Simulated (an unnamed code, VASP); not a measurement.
## Two plane-wave programs on Tl

```
CELL_PARAMETERS angstrom
-1.89247 1.89247 1.94100
1.89247 -1.89247 1.94100
1.89247 1.89247 -1.94100
ATOMIC_POSITIONS crystal
Tl 0.00000 0.00000 0.00000
```

Change from the starting cell: strain -0.0250 x Voigt [1, 1, 0, 0, 0, 0], atoms carried along.

Alike in both runs: task single point; functional PBEsol; k mesh 18 × 18 × 18; occupations gaussian, width 0.15 eV; no spin polarisation.

```csv
,VASP,unnamed code
version,VASP 6.6.1,unnamed code
potentials or method,"VASP PAW PBE potentials, release 64 (Tl_d)","scalar-relativistic, plane waves, PAW"
plane-wave cutoff (eV),520,420
valence electrons in the cell,13,13
```

```tsv
	VASP	unnamed code	unnamed code less VASP
gap on the k mesh at the Fermi level (eV)	none	none	-
pressure (GPa)	1.0	1.0	+0.04
traceless stress, the component that is largest in VASP (GPa)	-0.25	-0.25	0.000
```

VASP's potentials were made for PBE, not for PBEsol. A gap of «none» marks a metal or a gap that the smearing closes. With one functional, cell and mesh, what is left measures potentials, basis and numerics.

Spin-orbit coupling is off throughout.

Time and hardware:

- unnamed code: 7.6 s of wall time on 1 thread of an Arm Neoverse V1, started by `dft run input.yaml --threads 1 --pin off --max-ram 2560MiB --backend cpu --events-out ev --progress --plain --runs-dir out`.

Each time is that of a single run on a shared host, so it is rough. A run may also have computed things that aren't shown. The unnamed code was a development build. These times show the scale of the cost.
